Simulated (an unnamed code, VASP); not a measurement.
# One calculation of FePt, two programs

```
Fe Pt
1.0
     2.73418    0.00000    0.00000
     0.00000    2.73418    0.00000
     0.00000    0.00000    3.75329
Fe Pt
1 1
Direct
  0.50000 0.50000 0.50000
  0.00000 0.00000 0.00533
```

Alike in both runs: task single point; functional PBE; k mesh 12 × 12 × 10; occupations gaussian, width 0.05 eV; collinear spin.

```csv
,VASP,unnamed code
version,VASP 6.6.1,unnamed code
potentials or method,"VASP PAW PBE potentials, release 64 (Fe, Pt)","scalar-relativistic, plane waves, PAW"
plane-wave cutoff (eV),520,420
valence electrons in the cell,18,34
```

```tsv
	VASP	unnamed code	unnamed code less VASP
gap on the k mesh at the Fermi level (eV)	none	none	-
pressure (GPa)	-0.4	0.0	+0.42
traceless stress, the component that is largest in VASP (GPa)	0.10	0.00	-0.098
rms of the force components (eV/Å)	0.094	0.096	+0.0015
net moment per atom (μB)	1.66	1.66	+0.003
size of the moment on the site where the two differ most (μB)	0.34	0.40	+0.055
```

Site moments also hang on the region over which each program counts them. Atom by atom the forces differ by 0.001 eV/Å (rms over components). A gap of «none» marks a metal or a gap that the smearing closes. VASP's potentials hold 18 valence electrons a cell and the unnamed code's 34, so a difference there can come from the potentials and not from the codes.

Neither program's run includes spin-orbit coupling.

How long it took:

- unnamed code: 7 s of wall time on 4 threads of an Arm Neoverse V1, started by `dft run input.yaml --threads 4 --pin off --max-ram 7168MiB --backend cpu --events-out ev --progress --plain --runs-dir out`.

Each run was timed once on a shared host, so it is rough. A time includes anything else that the run computed. The unnamed code was a development build. These times show the scale of the cost.
